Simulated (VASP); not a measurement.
Here is a VASP 6.6.1 calculation.

File INCAR:

```
SYSTEM = BRu4
PREC = Accurate
ENCUT = 520
EDIFF = 1E-6
ISMEAR = 0
SIGMA = 0.1
LREAL = .FALSE.
LASPH = .TRUE.
NELM = 80
ALGO = Normal
ISIF = 2
LWAVE = .FALSE.
LCHARG = .FALSE.
GGA = PE
NBANDS = 38
```

The input KPOINTS:

```
regular mesh
0
G
  6 6 4
  0 0 0
```

POSCAR

```
BRu4
1.0
    4.0760018771      0.0000000000      0.0000000000
   -2.0380009385      3.5299211714      0.0000000000
    0.0000000000      0.0000000000      6.1058624537
B Ru
1 4
Direct
    0.0000000000      0.0000000000      0.0000000000
    0.0000000000      0.0000000000      0.6870801374
    0.0000000000      0.0000000000      0.3129198626
    0.3333333333      0.6666666667      0.0000000000
    0.6666666667      0.3333333333      0.0000000000
```

Potentials or basis: VASP PAW PBE potentials, release 64 (B, Ru_pv).

Launch:

```bash
$ cat potpaw_PBE.64/B/POTCAR potpaw_PBE.64/Ru_pv/POTCAR > POTCAR
$ mpirun -np 1 vasp_std > vasp.out
```

Problem. Predict the band gap on the k mesh.

Solution. Zero (an odd number of electrons rules out a gap without spin polarisation).

Problem. Estimate the pressure.

Solution. 0.1 GPa.

Problem. What does it give for the largest force?

Solution. 0.045 eV/Å.

Stress tensor (GPa, compression positive):
```
0.01 0.00 0.00
0.00 0.01 0.00
0.00 0.00 0.15
```

Time and hardware: the PBE single point behind this (5 atoms in its input) took 92 s on one MPI rank of virtual AMD Turin. The host was shared with other jobs, which can slow a run.
